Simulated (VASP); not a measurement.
# SiO2 (P4_2/mnm) in VASP: single point with PBE

Aim: the single point of SiO2 with PBE.

Program: VASP 6.6.1. These are calculated values, not measurements. Logs are shortened: lines on timing, memory, paths and dates and some standing lists are left out, and cuts for length are marked.

## (1) The cell of the first run

The structure is tetragonal, space group P4_2/mnm (No. 136). The conventional cell has a = 4.232 Å, b = 4.232 Å, c = 2.692 Å, α = 90.00°, β = 90.00°, γ = 90.00°. Within 2.4 Å of Si (site symmetry mmm) lie 6 O at 1.77 to 1.84 Å. O (site symmetry m2m) has 3 Si at 1.77 to 1.84 Å and 1 O at 2.31 Å within 2.4 Å.

## (2) Single point, PBE

Contents of INCAR:

```
SYSTEM = SiO2
PREC = Accurate ; ENCUT = 600
EDIFF = 1E-6 ; ISMEAR = 0
SIGMA = 0.1 ; LREAL = .FALSE.
LASPH = .TRUE. ; NELM = 120
ALGO = Normal ; ISIF = 2
LWAVE = .FALSE. ; LCHARG = .FALSE.
GGA = PE ; NBANDS = 25
GGA_COMPAT = .FALSE.
```

Contents of KPOINTS:

```
regular mesh
0
G
  6 6 8
  0 0 0
```

Contents of POSCAR:

```
SiO2
1.0
    4.2324967003      0.0000000000      0.0000000000
    0.0000000000      4.2324967003      0.0000000000
    0.0000000000      0.0000000000      2.6916670314
Si O
2 4
Direct
    0.0000000000      0.0000000000      0.0000000000
    0.5000000000      0.5000000000      0.5000000000
    0.3069928202      0.3069928202      0.0000000000
    0.6930071798      0.6930071798      0.0000000000
    0.1930071798      0.8069928202      0.5000000000
    0.8069928202      0.1930071798      0.5000000000
```

Potentials or basis: VASP PAW PBE potentials, release 64 (Si, O).

On the command line:

```sh
$ cat potpaw_PBE.64/Si/POTCAR potpaw_PBE.64/O/POTCAR > POTCAR
$ mpirun -np 1 vasp_std > vasp.out
```

OUTCAR:

```text
SYSTEM = SiO2
   PREC = Accurate
   ENCUT = 600
   EDIFF = 1E-6
   ISMEAR = 0
   LREAL = .FALSE.
   LASPH = .TRUE.
   NELM = 120
   ISIF = 2
   GGA = PE

 ion  position               nearest neighbor table
   1  0.000  0.000  0.000-   5 1.77   6 1.77   5 1.77   6 1.77   3 1.84   4 1.84
   2  0.500  0.500  0.500-   3 1.77   4 1.77   3 1.77   4 1.77   5 1.84   6 1.84
   3  0.307  0.307  0.000-   2 1.77   2 1.77   1 1.84
   4  0.693  0.693  0.000-   2 1.77   2 1.77   1 1.84
   5  0.193  0.807  0.500-   1 1.77   1 1.77   2 1.84
   6  0.807  0.193  0.500-   1 1.77   1 1.77   2 1.84

  LATTYP: Found a simple tetragonal cell.
 ALAT       =     4.2324967003
 C/A-ratio  =     0.6359525410

  Lattice vectors:

 A1 = (   4.2324967003,   0.0000000000,   0.0000000000)
 A2 = (   0.0000000000,   4.2324967003,   0.0000000000)
 A3 = (   0.0000000000,   0.0000000000,   2.6916670314)

Analysis of symmetry for initial positions (statically):
=====================================================================
 Subroutine PRICEL returns:
 Original cell was already a primitive cell.

 Routine SETGRP: Setting up the symmetry group for a
 simple tetragonal supercell.

 Subroutine GETGRP returns: Found 16 space group operations
 (whereof  8 operations were pure point group operations)
 out of a pool of 16 trial point group operations.

The static configuration has the point symmetry D_2h.
 The point group associated with its full space group is D_4h.

Analysis of symmetry for dynamics (positions and initial velocities):
=====================================================================
 Subroutine PRICEL returns:
 Original cell was already a primitive cell.

 Routine SETGRP: Setting up the symmetry group for a
 simple tetragonal supercell.

 Subroutine GETGRP returns: Found 16 space group operations
 (whereof  8 operations were pure point group operations)
 out of a pool of 16 trial point group operations.

The dynamic configuration has the point symmetry D_2h.
 The point group associated with its full space group is D_4h.

 Subroutine INISYM returns: Found 16 space group operations
 (whereof  8 operations are pure point group operations),
 and found     1 'primitive' translations

----------------------------------------------------------------------------------------

                                     Primitive cell

  volume of cell :      48.2186

  direct lattice vectors                    reciprocal lattice vectors
     4.232496700  0.000000000  0.000000000     0.236267166  0.000000000  0.000000000
     0.000000000  4.232496700  0.000000000     0.000000000  0.236267166  0.000000000
     0.000000000  0.000000000  2.691667031     0.000000000  0.000000000  0.371516978

  length of vectors
     4.232496700  4.232496700  2.691667031     0.236267166  0.236267166  0.371516978

  position of ions in fractional coordinates (direct lattice)
     0.000000000  0.000000000  0.000000000
     0.500000000  0.500000000  0.500000000
     0.306992820  0.306992820  0.000000000
     0.693007180  0.693007180  0.000000000
     0.193007180  0.806992820  0.500000000
     0.806992820  0.193007180  0.500000000

  ion indices of the primitive-cell ions
   primitive index   ion index
                 1           1
                 2           2
                 3           3
                 4           4
                 5           5
                 6           6

----------------------------------------------------------------------------------------

 KPOINTS: regular mesh

Automatic generation of k-mesh.
 Grid dimensions read from file:
 generate k-points for:    6    6    8

 Generating k-lattice:

  Cartesian coordinates                     Fractional coordinates (reciprocal lattice)
     0.039377861  0.000000000  0.000000000     0.166666667  0.000000000  0.000000000
     0.000000000  0.039377861  0.000000000     0.000000000  0.166666667  0.000000000
     0.000000000  0.000000000  0.046439622     0.000000000  0.000000000  0.125000000

  Length of vectors
     0.039377861  0.039377861  0.046439622

  Shift w.r.t. Gamma in fractional coordinates (k-lattice)
     0.000000000  0.000000000  0.000000000

 Subroutine IBZKPT returns following result:
 ===========================================

 Found     50 irreducible k-points:

 Following reciprocal coordinates:
            Coordinates               Weight
  0.000000  0.000000  0.000000      1.000000
  0.166667  0.000000  0.000000      4.000000
  0.333333  0.000000  0.000000      4.000000
  0.500000  0.000000  0.000000      2.000000
  0.166667  0.166667  0.000000      4.000000
  0.333333  0.166667  0.000000      8.000000
[... 16 lines left out ...]
  0.333333  0.000000  0.250000      8.000000
  0.500000  0.000000  0.250000      4.000000
 [... further k-points ...]
   k-points           NKPTS =     50   k-points in BZ     NKDIM =     50   number of bands    NBANDS=     25
   number of dos      NEDOS =    301   number of ions     NIONS =      6
   total plane-waves  NPLWV =  31104
   dimension x,y,z NGX =    36 NGY =   36 NGZ =   24
   dimension x,y,z NGXF=    72 NGYF=   72 NGZF=   48
   ions per type =               2   4
   NGX,Y,Z   is equivalent  to a cutoff of  14.14, 14.14, 14.82 a.u.
   NGXF,Y,Z  is equivalent  to a cutoff of  28.28, 28.28, 29.65 a.u.
 SYSTEM =  SiO2
   PREC   = accura    normal or accurate (medium, high low for compatibility)
   ISTART =      0    job   : 0-new  1-cont  2-samecut
   ICHARG =      2    charge: 1-file 2-atom 10-const
   ISPIN  =      1    spin polarized calculation?
   LNONCOLLINEAR =      F non collinear calculations
   LSORBIT =      F    spin-orbit coupling
   LASPH  =      T    aspherical Exc in radial PAW
   ENCUT  =  600.0 eV  44.10 Ry    6.64 a.u.   8.45  8.45  5.38*2*pi/ulx,y,z
   NELM   =    120;   NELMIN=  2; NELMDL= -5     # of ELM steps
   EDIFF  = 0.1E-05   stopping-criterion for ELM
   LREAL  =      F    real-space projection
   EDIFFG = 0.1E-04   stopping-criterion for IOM
   NSW    =      0    number of steps for IOM
   IBRION =     -1    ionic relax: 0-MD 1-quasi-New 2-CG
   NFREE  =      0    steps in history (QN), initial steepest desc. (CG)
   ISIF   =      2    stress and relaxation
   ISYM   =      2    0-nonsym 1-usesym 2-fastsym
   POTIM  = 0.5000    time-step for ionic-motion
   TEBEG  =    0.0;   TEEND  =   0.0 temperature during run
   PSTRESS=    0.0 pullay stress
   NELECT =      32.0000    total number of electrons
   NUPDOWN=      -1.0000    fix difference up-down
   EMIN   =  10.00;   EMAX   =-10.00  energy-range for DOS
   EFERMI =   0.00;   METHOD = LEGACY
   ISMEAR =     0;   SIGMA  =   0.10  broadening in eV -4-tet -1-fermi 0-gaus
   EFERMI_NEDOS =   21; number of points for ismear=-14 and -15
   IALGO  =     38    algorithm
   IMIX   =      4    mixing-type and parameters
     AMIX     =   0.40;   BMIX     =  1.00
     AMIX_MAG =   1.60;   BMIX_MAG =  1.00
  volume/ion in A,a.u.               =       8.04        54.23
  Fermi-wavevector in a.u.,A,eV,Ry     =   1.427973  2.698477 27.743729  2.039107
  Thomas-Fermi vector in A             =   2.548085
   LORBIT       =      0    0 simple, 1 ext, 2 COOP (PROOUT), +10 PAW based schemes
   GGA     = PE    functional components
   LHFCALC =     F    Hartree Fock is set to
   AEXX    =    0.0000 exact exchange contribution
   IVDW    =     0    specifies the selected vdW correction
   LEPSILON=     F    determine dielectric tensor
   LRPA    =     F    only Hartree local field effects (RPA)
 non-spin polarized calculation
 Gauss-broadening in eV      SIGMA  =   0.10
  energy-cutoff  :      600.00
  volume of cell :       48.22
 maximum number of plane-waves:      1634
 NGX is ok and might be reduce to    36
   NGX = 17   NGY = 17   NGZ = 11

 number of electron      32.0000007 magnetization

 Free energy of the ion-electron system (eV)
  ---------------------------------------------------
  ext. energy  EPLUGINS =         0.00000000
  ---------------------------------------------------
  free energy    TOTEN  =       -46.33089658 eV

  energy without entropy =      -46.33089658  energy(sigma->0) =      -46.33089658

 E-fermi :   8.1860     XC(G=0): -12.0865

 val. band max:        7.7474122014   @ k =   0.0000   0.0000   0.0000
 cond. band min:      12.7903954738   @ k =   0.0000   0.0000   0.0000
 fundamental gap:      5.0429832724
 Fermi energy:         8.1859881507

 k-point     1 :       0.0000    0.0000    0.0000
  band No.  band energies     occupation
      1     -14.4745      2.00000
      2     -11.0058      2.00000
      3     -11.0058      2.00000
      4     -10.8464      2.00000
      5      -2.8650      2.00000
      6       1.5146      2.00000
[... 17 lines left out ...]
     24      21.4640      0.00000
     25      23.1187      0.00000

 k-point     2 :       0.1667    0.0000    0.0000
  band No.  band energies     occupation
      1     -14.3357      2.00000
      2     -11.6547      2.00000
      3     -10.9377      2.00000
      4     -10.4845      2.00000
      5      -2.6701      2.00000
      6       0.7767      2.00000
[... 17 lines left out ...]
     24      20.9619      0.00000
     25      22.9851      0.00000

 k-point     3 :       0.3333    0.0000    0.0000
  band No.  band energies     occupation
      1     -13.9305      2.00000
      2     -12.4965      2.00000
      3     -10.7559      2.00000
      4     -10.3895      2.00000
      5      -2.1337      2.00000
      6      -0.3292      2.00000
[... 552 lines left out ...]
 k-point    23 :       0.3333    0.0000    0.2500
  band No.  band energies     occupation
      1     -13.2097      2.00000
      2     -11.9696      2.00000
      3     -10.4997      2.00000
      4     -10.3330      2.00000
      5      -1.6800      2.00000
      6       0.1399      2.00000
[... 17 lines left out ...]
     24      20.4564      0.00000
     25      21.3818      0.00000

 k-point    24 :       0.5000    0.0000    0.2500
  band No.  band energies     occupation
      1     -12.6485      2.00000
      2     -12.6485      2.00000
      3     -10.3845      2.00000
      4     -10.3845      2.00000
      5      -0.7563      2.00000
      6      -0.7563      2.00000
[... 17 lines left out ...]
     24      20.5123      0.00000
     25      21.3012      0.00000

 [... further k-points ...]

------------------------ aborting loop because EDIFF is reached ----------------------------------------

  FORCE on cell =-STRESS in cart. coord.  units (eV):
  Direction    XX          YY          ZZ          XY          YZ          ZX
  --------------------------------------------------------------------------------------
  -------------------------------------------------------------------------------------
  Total        0.0065543      0.0065543      0.0388417     -0.0000000      0.0000000      0.0000000
  in kB        0.2177812      0.2177812      1.2906089     -0.0000000      0.0000000      0.0000000
  external PRESSURE =       0.5753904 kB  Pullay stress =       0.0000000 kB

 VOLUME and BASIS-vectors are now :
 -----------------------------------------------------------------------------
  energy-cutoff  :      600.00
  volume of cell :       48.22
      direct lattice vectors                 reciprocal lattice vectors
     4.232496700  0.000000000  0.000000000     0.236267166  0.000000000  0.000000000
     0.000000000  4.232496700  0.000000000     0.000000000  0.236267166  0.000000000
     0.000000000  0.000000000  2.691667031     0.000000000  0.000000000  0.371516978

 POSITION                                       TOTAL-FORCE (eV/Angst)
 -----------------------------------------------------------------------------------
      0.00000      0.00000      0.00000         0.000000      0.000000      0.000000
      2.11625      2.11625      1.34583         0.000000      0.000000      0.000000
      1.29935      1.29935      0.00000        -0.026346     -0.026346      0.000000
      2.93315      2.93315      0.00000         0.026346      0.026346      0.000000
      0.81690      3.41559      1.34583         0.026346     -0.026346      0.000000
      3.41559      0.81690      1.34583        -0.026346      0.026346      0.000000
 -----------------------------------------------------------------------------------
    total drift:                                0.000000     -0.000000     -0.000000

  FREE ENERGIE OF THE ION-ELECTRON SYSTEM (eV)
  ---------------------------------------------------
  free  energy   TOTEN  =       -46.3308965765 eV

  energy  without entropy=      -46.3308965765  energy(sigma->0) =      -46.33089658
```

Wall time 82 s (1 thread of Intel Xeon 8481C, shared host); peak memory 0.2 GiB.

Results:

```
Free energy            : -46.3309 eV
Pressure               : 0.1 GPa
Largest force          : 0.037 eV/Å
Band gap on the k mesh : 5.04 eV
```

Forces in eV/Å, atoms in the order of the input:
```
Si   0.000  0.000  0.000
Si   0.000  0.000  0.000
O   -0.026 -0.026  0.000
O    0.026  0.026  0.000
O    0.026 -0.026  0.000
O   -0.026  0.026  0.000
```

Levels at points of the mesh, in eV from the valence-band top:
```tsv
k point	band 14	band 15	band 16	band 17	band 18	band 19
(0.00, 0.00, 0.00)	-0.85	-0.85	0.00	5.04	6.59	8.29
(0.50, 0.00, 0.00)	-2.62	-1.04	-1.04	7.30	7.30	8.88
(0.50, 0.50, 0.00)	-2.54	-2.17	-2.17	7.02	7.02	9.78
(0.00, 0.00, 0.50)	-2.88	-2.57	-2.57	8.65	8.65	12.22
(0.50, 0.00, 0.50)	-2.21	-1.67	-1.67	8.45	8.45	9.46
(0.50, 0.50, 0.50)	-1.73	-1.47	-1.47	6.83	6.83	10.70
```
